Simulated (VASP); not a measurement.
# BN in VASP: a series of runs, part 2 of 2

VASP 6.6.1. The steps go on from the part before.

### Step 3. Single point, PBE+D3(BJ)

Input file INCAR:

```
SYSTEM = BN
PREC     = Accurate       ! precision mode
ENCUT    = 520            ! plane-wave cutoff, eV
EDIFF    = 1E-6           ! SCF threshold, eV
ISMEAR   = 0              ! smearing method
SIGMA    = 0.02           ! smearing width, eV
LREAL    = .False.        ! projectors in reciprocal space
LASPH    = .True.         ! aspherical terms in the spheres
NELM     = 100            ! most SCF steps
ALGO     = Normal         ! electronic algorithm
ISIF     = 2              ! what is computed and relaxed
LWAVE    = .False.        ! write WAVECAR
LCHARG   = .False.        ! write CHGCAR
LDIPOL   = .True.       
IDIPOL   = 3            
DIPOL    = 0.5 0.5 0.287
GGA      = PE             ! functional
IVDW     = 12             ! dispersion correction
NBANDS   = 16             ! bands
```

Input file KPOINTS:

```
Automatic mesh
0
Gamma
  12 12 1
  0 0 0
```

Input file POSCAR:

```
BN
1.0
    2.5078487321     -0.0000002400      0.0000000000
   -1.2539241582      2.1718608308      0.0000000000
    0.0000000000      0.0000000000     31.3945434400
B N
2 2
Direct
    0.0000000000      0.0000000000      0.2332760985
    0.6666666667      0.3333333333      0.3400719432
    0.6666666667      0.3333333333      0.2332278444
    0.0000000000      0.0000000000      0.3401201972
```

Potentials or basis: VASP PAW PBE potentials, release 64 (B, N).

The run is started by

```console
cat potpaw_PBE.64/B/POTCAR potpaw_PBE.64/N/POTCAR > POTCAR
mpirun -np 1 vasp_std > vasp.out
```

OUTCAR:

```text
SYSTEM = BN
   PREC = Accurate
   ENCUT = 520
   EDIFF = 1E-6
   ISMEAR = 0
   LREAL = .False.
   LASPH = .True.
   NELM = 100
   ISIF = 2
   GGA = PE
   IVDW = 12
 IVDW          = 12

 ion  position               nearest neighbor table
   1  0.000  0.000  0.233-   3 1.45   3 1.45   3 1.45
   2  0.667  0.333  0.340-   4 1.45   4 1.45   4 1.45
   3  0.667  0.333  0.233-   1 1.45   1 1.45   1 1.45
   4  0.000  0.000  0.340-   2 1.45   2 1.45   2 1.45

[... 566 lines left out ...]
  Direction    XX          YY          ZZ          XY          YZ          ZX
  --------------------------------------------------------------------------------------
  -------------------------------------------------------------------------------------
  Total       0.02965     0.02965    -0.03446     0.00000    -0.00000    -0.00000
  in kB       0.27785     0.27785    -0.32286     0.00000    -0.00000    -0.00000
  external pressure =        0.08 kB  Pullay stress =        0.00 kB

 VOLUME and BASIS-vectors are now :
 -----------------------------------------------------------------------------
  energy-cutoff  :      520.00
  volume of cell :      171.00
      direct lattice vectors                 reciprocal lattice vectors
     2.507848732 -0.000000240  0.000000000     0.398748155  0.230217304  0.000000000
    -1.253924158  2.171860831  0.000000000     0.000000044  0.460434684  0.000000000
     0.000000000  0.000000000 31.394543440     0.000000000  0.000000000  0.031852669

 POSITION                                       TOTAL-FORCE (eV/Angst)
 -----------------------------------------------------------------------------------
      0.00000      0.00000      7.32360         0.000000      0.000000     -0.000170
      1.25392      0.72395     10.67640        -0.000000     -0.000000      0.000170
      1.25392      0.72395      7.32208        -0.000000      0.000000     -0.000948
      0.00000      0.00000     10.67792        -0.000000      0.000000      0.000948
 -----------------------------------------------------------------------------------
    total drift:                               -0.000002      0.000001      0.000114

  FREE ENERGIE OF THE ION-ELECTRON SYSTEM (eV)
  ---------------------------------------------------
  free  energy   TOTEN  =       -35.6023160270 eV

  energy  without entropy=      -35.6023160270  energy(sigma->0) =      -35.60231603

 vacuum level on the upper side and lower side of the slab         1.707         1.707
```

stdout:

```text
POSCAR found type information on POSCAR B N
 POSCAR found :  2 types and       4 ions
 scaLAPACK will be used
 LDA part: xc-table for (Slater+PW92), standard interpolation
 POSCAR, INCAR and KPOINTS ok, starting setup
 FFT: planning ... GRIDC
 FFT: planning ... GRID_SOFT
 FFT: planning ... GRID
 WAVECAR not read
 entering main loop
```

Run time: 2.7 min. Hardware: 1 thread of Intel Xeon Platinum 8259CL at 2.50GHz (Skylake/Cascade Lake), shared host; peak memory 0.31 GiB.

Results:

* Free energy: -35.6023 eV
* Band gap on the k mesh: 4.50 eV, indirect (least direct gap 4.72 eV)
* Dispersion energy per atom: -0.105 eV

Levels at points of the mesh, in eV from the valence-band top:
```csv
k point,band 5,band 6,band 7,band 8,band 9,band 10,band 11,band 12
"(0.00, 0.00, 0.00)",-1.32,-1.32,-1.31,-1.31,4.83,5.31,5.86,6.15
"(0.50, 0.00, 0.00)",-4.11,-4.08,-1.14,-0.65,4.50,5.16,9.65,9.88
```

### Step 4. Single point, PBE+D3(BJ)

Input file INCAR:

```
PREC = Accurate ; ENCUT = 520
EDIFF = 1E-6 ; ISMEAR = 0
SIGMA = 0.02 ; LREAL = F
LASPH = T ; NELM = 60
ALGO = Normal ; ISIF = 2
LWAVE = F ; LCHARG = F
LDIPOL = T ; IDIPOL = 3
DIPOL = 0.5 0.5 0.287 ; GGA = PE
IVDW = 12 ; NBANDS = 16
```

Input file KPOINTS:

```
Automatic mesh
0
Gamma
  12 12 1
```

Input file POSCAR:

```
BN
1.0
    2.5077935612     -0.0000002400      0.0000000000
   -1.2538965727      2.1718130514      0.0000000000
    0.0000000000      0.0000000000     31.3945434400
B N
2 2
Direct
    0.0000000000      0.0000000000      0.2332495567
    0.6666666667      0.3333333333      0.3400984850
    0.6666666667      0.3333333333      0.2332005327
    0.0000000000      0.0000000000      0.3401475090
```

The run is started by

```console
cat potpaw_PBE.64/B/POTCAR potpaw_PBE.64/N/POTCAR > POTCAR
mpirun -np 1 vasp_std > vasp.out
```

Wall time 2.4 min (1 thread of Intel Xeon Platinum 8259CL at 2.50GHz (Skylake/Cascade Lake), shared host); peak memory 0.31 GiB.

Results (log left out):

| Item | Value |
| --- | --- |
| Free energy | -35.6023 eV |
| Band gap on the k mesh | 4.50 eV, indirect (least direct gap 4.72 eV) |
| Dispersion energy per atom | -0.105 eV |

Levels at points of the mesh, in eV from the valence-band top:
```tsv
k point	band 5	band 6	band 7	band 8	band 9	band 10	band 11	band 12
(0.00, 0.00, 0.00)	-1.32	-1.32	-1.31	-1.31	4.83	5.31	5.86	6.15
(0.50, 0.00, 0.00)	-4.11	-4.08	-1.14	-0.65	4.50	5.16	9.65	9.88
```

### Step 5. Single point, PBE+D3(BJ)

Input file INCAR:

```
  PREC = Accurate
  ENCUT = 520
  EDIFF = 1E-6
  ISMEAR = 0
  SIGMA = 0.1
  LREAL = F
  LASPH = T
  NELM = 60
  ALGO = Normal
  ISIF = 2
  LWAVE = F
  LCHARG = T
  LDIPOL = T
  IDIPOL = 3
  DIPOL = 0.5 0.5 0.287
  GGA = PE
  IVDW = 12
  LELF = T
  LVHAR = T
  LVACPOTAV = T
  NBANDS = 26
```

Input file KPOINTS:

```
Automatic mesh
0
Gamma
  6 6 1
```

Input file POSCAR:

```
BN
1.0
    5.0155871223     -0.0000004800      0.0000000000
   -1.2538965727      2.1718130514      0.0000000000
    0.0000000000      0.0000000000     31.3945434400
B N
4 4
Direct
    0.0000000000      0.0000000000      0.2332495567
    0.5000000000      0.0000000000      0.2332495567
    0.3333333333      0.3333333333      0.3400984850
    0.8333333333      0.3333333333      0.3400984850
    0.3333333333      0.3333333333      0.2332005327
    0.8333333333      0.3333333333      0.2332005327
    0.0000000000      0.0000000000      0.3401475090
    0.5000000000      0.0000000000      0.3401475090
```

The run is started by

```console
cat potpaw_PBE.64/B/POTCAR potpaw_PBE.64/N/POTCAR > POTCAR
mpirun -np 1 vasp_std > vasp.out
```

It took 8.3 min on 1 thread of Intel Xeon Platinum 8259CL at 2.50GHz (Skylake/Cascade Lake), shared host; peak memory 0.53 GiB.

The run converged. Its results:

| Property | Result |
| --- | --- |
| Free energy | -71.2043 eV |
| Largest force | 0.005 eV/Å |
| Band gap on the k mesh | 4.50 eV |
| Dispersion energy per atom | -0.105 eV |

Forces in eV/Å, atoms in the order of the input:
```
B   -0.004 -0.002  0.000
B   -0.004 -0.002  0.000
B    0.004  0.002  0.000
B    0.004  0.002  0.000
N    0.004  0.002  0.000
N    0.004  0.002  0.000
N   -0.004 -0.002  0.000
N   -0.004 -0.002  0.000
```

Levels at points of the mesh, in eV from the valence-band top:
```tsv
k point	band 13	band 14	band 15	band 16	band 17	band 18	band 19	band 20
(0.00, 0.00, 0.00)	-1.31	-1.31	-1.14	-0.65	4.50	4.83	5.16	5.31
(0.50, 0.00, 0.00)	-2.94	-2.94	-2.91	-2.91	6.76	6.76	7.11	7.11
(0.00, 0.50, 0.00)	-1.14	-1.14	-0.65	-0.65	4.50	4.50	5.16	5.16
(0.50, 0.50, 0.00)	-1.41	-1.41	-0.79	-0.79	5.62	5.62	5.89	5.89
```

Caveat: the k points lie up to 0.48 Å⁻¹ apart.
